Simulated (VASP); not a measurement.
# Al in VASP: single point with PBE

Aim: the single point of Al with PBE.

All numbers are computed with VASP 6.6.1; they aren't measurements. Logs are shortened: lines on timing, memory, paths and dates and some standing lists are left out, and cuts for length are marked.

## 1. The cell of the first run

The cell holds a slab with vacuum, 3 atoms: a = 2.936 Å, b = 2.936 Å, c = 26.291 Å, α = 90.00°, β = 90.00°, γ = 120.00°.

## 2. Single point, PBE

The input, INCAR:

```
SYSTEM = Al
PREC     = Accurate       ! precision mode
ENCUT    = 400            ! plane-wave cutoff, eV
EDIFF    = 1E-6           ! SCF threshold, eV
ISMEAR   = 1              ! smearing method
SIGMA    = 0.1            ! smearing width, eV
LREAL    = .False.        ! projectors in reciprocal space
LASPH    = .True.         ! aspherical terms in the spheres
NELM     = 120            ! most SCF steps
ALGO     = Normal         ! electronic algorithm
ISIF     = 2              ! what is computed and relaxed
LWAVE    = .False.        ! write WAVECAR
LCHARG   = .True.         ! write CHGCAR
LDIPOL   = .True.       
IDIPOL   = 3            
DIPOL    = 0.5 0.5 0.676
GGA      = PE             ! functional
LELF     = .True.         ! ELF
LVHAR    = .True.       
LVACPOTAV= .True.       
NBANDS   = 12             ! bands
GGA_COMPAT= .False.      
NELMDL   = -8
```

The input, KPOINTS:

```
Automatic mesh
0
Gamma
  15 15 1
  0 0 0
```

The input, POSCAR:

```
Al
1.0
    2.9361876910      0.0000000000      0.0000000000
   -1.4680938455      2.5428131307      0.0000000000
    0.0000000000      0.0000000000     26.2913564292
Al
3
Direct
    0.6666666667      0.3333333333      0.5905216534
    0.3333333333      0.6666666667      0.6757164433
    0.0000000000      1.0000000000      0.7625684258
```

Potentials or basis: VASP PAW PBE potentials, release 64 (Al).

Command:

```bash
$ cat potpaw_PBE.64/Al/POTCAR > POTCAR
$ mpirun -np 1 vasp_std > vasp.out
```

OUTCAR:

```text
SYSTEM = Al
   PREC = Accurate
   ENCUT = 400
   EDIFF = 1E-6
   ISMEAR = 1
   LREAL = .False.
   LASPH = .True.
   NELM = 120
   ISIF = 2
   GGA = PE
   NELMDL = -8

 ion  position               nearest neighbor table
   1  0.667  0.333  0.591-   2 2.81   2 2.81   2 2.81
   2  0.333  0.667  0.676-   1 2.81   1 2.81   1 2.81   3 2.84   3 2.84   3 2.84
   3  0.000  0.000  0.763-   2 2.84   2 2.84   2 2.84

  LATTYP: Found a hexagonal cell.
 ALAT       =     2.9361876910
 C/A-ratio  =     8.9542492497

  Lattice vectors:

 A1 = (   2.9361876910,   0.0000000000,   0.0000000000)
 A2 = (  -1.4680938455,   2.5428131307,   0.0000000000)
 A3 = (   0.0000000000,   0.0000000000,  26.2913564292)

Analysis of symmetry for initial positions (statically):
=====================================================================
 Subroutine PRICEL returns:
 Original cell was already a primitive cell.

 Routine SETGRP: Setting up the symmetry group for a
 hexagonal supercell.

 Subroutine GETGRP returns: Found  6 space group operations
 (whereof  6 operations were pure point group operations)
 out of a pool of 24 trial point group operations.

The static configuration has the point symmetry C_3v.

Analysis of symmetry for dynamics (positions and initial velocities):
=====================================================================
 Subroutine PRICEL returns:
 Original cell was already a primitive cell.

 Routine SETGRP: Setting up the symmetry group for a
 hexagonal supercell.

 Subroutine GETGRP returns: Found  6 space group operations
 (whereof  6 operations were pure point group operations)
 out of a pool of 24 trial point group operations.

The dynamic configuration has the point symmetry C_3v.

 Subroutine INISYM returns: Found  6 space group operations
 (whereof  6 operations are pure point group operations),
 and found     1 'primitive' translations

----------------------------------------------------------------------------------------

                                     Primitive cell

  volume of cell :     196.2959

  direct lattice vectors                    reciprocal lattice vectors
     2.936187691  0.000000000  0.000000000     0.340577683  0.196632617  0.000000000
    -1.468093846  2.542813131  0.000000000     0.000000000  0.393265234  0.000000000
     0.000000000  0.000000000 26.291356429     0.000000000  0.000000000  0.038035314

  length of vectors
     2.936187691  2.936187691 26.291356429     0.393265234  0.393265234  0.038035314

  position of ions in fractional coordinates (direct lattice)
     0.666666667  0.333333333  0.590521653
     0.333333333  0.666666667  0.675716443
     0.000000000  0.000000000  0.762568426

  ion indices of the primitive-cell ions
   primitive index   ion index
                 1           1
                 2           2
                 3           3

----------------------------------------------------------------------------------------

 KPOINTS: Automatic mesh

Automatic generation of k-mesh.
 Grid dimensions read from file:
 generate k-points for:   15   15    1

 Generating k-lattice:

  Cartesian coordinates                     Fractional coordinates (reciprocal lattice)
     0.022705179  0.013108841  0.000000000     0.066666667  0.000000000  0.000000000
     0.000000000  0.026217682  0.000000000     0.000000000  0.066666667  0.000000000
     0.000000000  0.000000000  0.038035314     0.000000000  0.000000000  1.000000000

  Length of vectors
     0.026217682  0.026217682  0.038035314

  Shift w.r.t. Gamma in fractional coordinates (k-lattice)
     0.000000000  0.000000000  0.000000000

 Subroutine IBZKPT returns following result:
 ===========================================

 Found     27 irreducible k-points:

 Following reciprocal coordinates:
            Coordinates               Weight
  0.000000  0.000000  0.000000      1.000000
  0.066667  0.000000  0.000000      6.000000
  0.133333  0.000000  0.000000      6.000000
  0.200000  0.000000  0.000000      6.000000
  0.266667  0.000000  0.000000      6.000000
  0.333333 -0.000000  0.000000      6.000000
[... 16 lines left out ...]
  0.333333  0.200000  0.000000     12.000000
  0.400000  0.200000  0.000000      6.000000
 [... further k-points ...]
   k-points           NKPTS =     27   k-points in BZ     NKDIM =     27   number of bands    NBANDS=     12
   number of dos      NEDOS =    301   number of ions     NIONS =      3
   total plane-waves  NPLWV =  72000
   dimension x,y,z NGX =    20 NGY =   20 NGZ =  180
   dimension x,y,z NGXF=    40 NGYF=   40 NGZF=  360
   ions per type =               3
   NGX,Y,Z   is equivalent  to a cutoff of  11.32, 11.32, 11.38 a.u.
   NGXF,Y,Z  is equivalent  to a cutoff of  22.65, 22.65, 22.76 a.u.
 SYSTEM =  Al
   PREC   = accura    normal or accurate (medium, high low for compatibility)
   ISTART =      0    job   : 0-new  1-cont  2-samecut
   ICHARG =      2    charge: 1-file 2-atom 10-const
   ISPIN  =      1    spin polarized calculation?
   LNONCOLLINEAR =      F non collinear calculations
   LSORBIT =      F    spin-orbit coupling
   LASPH  =      T    aspherical Exc in radial PAW
   ENCUT  =  400.0 eV  29.40 Ry    5.42 a.u.   4.79  4.79 42.87*2*pi/ulx,y,z
   NELM   =    120;   NELMIN=  2; NELMDL= -8     # of ELM steps
   EDIFF  = 0.1E-05   stopping-criterion for ELM
   LREAL  =      F    real-space projection
   EDIFFG = 0.1E-04   stopping-criterion for IOM
   NSW    =      0    number of steps for IOM
   IBRION =     -1    ionic relax: 0-MD 1-quasi-New 2-CG
   NFREE  =      0    steps in history (QN), initial steepest desc. (CG)
   ISIF   =      2    stress and relaxation
   ISYM   =      2    0-nonsym 1-usesym 2-fastsym
   POTIM  = 0.5000    time-step for ionic-motion
   TEBEG  =    0.0;   TEEND  =   0.0 temperature during run
   PSTRESS=    0.0 pullay stress
   NELECT =       9.0000    total number of electrons
   NUPDOWN=      -1.0000    fix difference up-down
   EMIN   =  10.00;   EMAX   =-10.00  energy-range for DOS
   EFERMI =   0.00;   METHOD = LEGACY
   ISMEAR =     1;   SIGMA  =   0.10  broadening in eV -4-tet -1-fermi 0-gaus
   EFERMI_NEDOS =   21; number of points for ismear=-14 and -15
   IALGO  =     38    algorithm
   IMIX   =      4    mixing-type and parameters
     AMIX     =   0.40;   BMIX     =  1.00
     AMIX_MAG =   1.60;   BMIX_MAG =  1.00
  volume/ion in A,a.u.               =      65.43       441.56
  Fermi-wavevector in a.u.,A,eV,Ry     =   0.585938  1.107263  4.671203  0.343324
  Thomas-Fermi vector in A             =   1.632224
   LORBIT       =      0    0 simple, 1 ext, 2 COOP (PROOUT), +10 PAW based schemes
   GGA     = PE    functional components
   LHFCALC =     F    Hartree Fock is set to
   AEXX    =    0.0000 exact exchange contribution
   IVDW    =     0    specifies the selected vdW correction
   LEPSILON=     F    determine dielectric tensor
   LRPA    =     F    only Hartree local field effects (RPA)
 non-spin polarized calculation
 Methfessel and Paxton  Order N= 1 SIGMA  =   0.10
  energy-cutoff  :      400.00
  volume of cell :      196.30
 maximum number of plane-waves:      3589
 NGX is ok and might be reduce to    20

 dipolmoment           0.000000      0.000000      0.000839 electrons x Angstroem

 number of electron       9.0000000 magnetization

 dipolmoment           0.000000      0.000000     -0.000596 electrons x Angstroem

 Free energy of the ion-electron system (eV)
  ---------------------------------------------------
  ext. energy  EPLUGINS =         0.00000000
  ---------------------------------------------------
  free energy    TOTEN  =       -10.44292719 eV

  energy without entropy =      -10.44101247  energy(sigma->0) =      -10.44228895

 E-fermi :  -0.9076     XC(G=0):  -3.3286

 val. band max:       -0.9708479772   @ k =   0.4667   0.0667   0.0000
 cond. band min:      -0.8867098137   @ k =   0.3333   0.2667   0.0000
 fundamental gap:      0.0841381635
 Fermi energy:        -0.9075518969

 k-point     1 :       0.0000    0.0000    0.0000
  band No.  band energies     occupation
      1     -11.3163      2.00000
      2      -9.5343      2.00000
      3      -6.7219      2.00000
      4      -3.6869      2.00000
      5      -0.0773     -0.00000
      6       2.2341      0.00000
      7       2.9557      0.00000
      8       3.4721      0.00000
      9       3.6505      0.00000
     10       4.9579      0.00000
     11       4.9871      0.00000
     12       6.9072      0.00000

 k-point     2 :       0.0667    0.0000    0.0000
  band No.  band energies     occupation
      1     -11.2149      2.00000
      2      -9.4337      2.00000
      3      -6.6215      2.00000
      4      -3.5915      2.00000
      5       0.0177     -0.00000
      6       2.3326      0.00000
      7       3.0578      0.00000
      8       3.5735      0.00000
      9       3.7505      0.00000
     10       5.0510      0.00000
     11       5.0865      0.00000
     12       6.9624      0.00000

 k-point     3 :       0.1333    0.0000    0.0000
  band No.  band energies     occupation
      1     -10.9112      2.00000
      2      -9.1324      2.00000
      3      -6.3210      2.00000
      4      -3.3058      2.00000
      5       0.2991     -0.00000
      6       2.6213      0.00000
      7       3.3620      0.00000
      8       3.8729      0.00000
      9       4.0388      0.00000
     10       4.9760      0.00000
     11       5.3714      0.00000
     12       5.4883      0.00000
[... 286 lines left out ...]
 k-point    23 :       0.3333    0.2000    0.0000
  band No.  band energies     occupation
      1      -6.4310      2.00000
      2      -4.7069      2.00000
      3      -3.5419      2.00000
      4      -2.0467      2.00000
      5      -1.6176      2.00000
      6      -0.6555     -0.00211
      7       0.8692     -0.00000
      8       0.9614     -0.00000
      9       1.4810      0.00000
     10       3.6041      0.00000
     11       4.0543      0.00000
     12       4.9680      0.00000

 k-point    24 :       0.4000    0.2000    0.0000
  band No.  band energies     occupation
      1      -5.0848      2.00000
      2      -5.0538      2.00000
      3      -3.5860      2.00000
      4      -3.0759      2.00000
      5      -0.9760      1.90870
      6      -0.6891     -0.00843
      7      -0.0992     -0.00000
      8       1.0753     -0.00000
      9       2.2866      0.00000
     10       2.4411      0.00000
     11       3.8643      0.00000
     12       5.6447      0.00000

 [... further k-points ...]

------------------------ aborting loop because EDIFF is reached ----------------------------------------

  FORCE on cell =-STRESS in cart. coord.  units (eV):
  Direction    XX          YY          ZZ          XY          YZ          ZX
  --------------------------------------------------------------------------------------
  -------------------------------------------------------------------------------------
  Total       -2.3648339     -2.3648339      0.7444905      0.0000000      0.0000000      0.0000000
  in kB      -19.3018964    -19.3018964      6.0765696      0.0000000      0.0000000      0.0000000
  external PRESSURE =     -10.8424077 kB  Pullay stress =       0.0000000 kB

 VOLUME and BASIS-vectors are now :
 -----------------------------------------------------------------------------
  energy-cutoff  :      400.00
  volume of cell :      196.30
      direct lattice vectors                 reciprocal lattice vectors
     2.936187691  0.000000000  0.000000000     0.340577683  0.196632617  0.000000000
    -1.468093846  2.542813131  0.000000000     0.000000000  0.393265234  0.000000000
     0.000000000  0.000000000 26.291356429     0.000000000  0.000000000  0.038035314

 POSITION                                       TOTAL-FORCE (eV/Angst)
 -----------------------------------------------------------------------------------
      1.46809      0.84760     15.52562        -0.000000      0.000000     -0.232284
     -0.00000      1.69521     17.76550        -0.000000      0.000000      0.131462
      0.00000      0.00000     20.04896         0.000000     -0.000000      0.100823
 -----------------------------------------------------------------------------------
    total drift:                               -0.000000      0.000000     -0.000013

  FREE ENERGIE OF THE ION-ELECTRON SYSTEM (eV)
  ---------------------------------------------------
  free  energy   TOTEN  =       -10.4429271884 eV

  energy  without entropy=      -10.4410124689  energy(sigma->0) =      -10.44228895

 vacuum level on the upper side and lower side of the slab         3.093         3.107
```

Wall time 66 s (1 thread of Intel Xeon 8481C, shared host); peak memory 0.25 GiB.

What came out:

```
Free energy            : -10.4429 eV
Largest force          : 0.232 eV/Å
Band gap on the k mesh : zero (an odd number of electrons rules out a gap without spin polarisation)
```

Forces in eV/Å, atoms in the order of the input:
```
Al   0.000  0.000 -0.232
Al   0.000  0.000  0.131
Al   0.000  0.000  0.101
```

The gap in the log of VASP goes by the Fermi energy; the results here count the filled bands.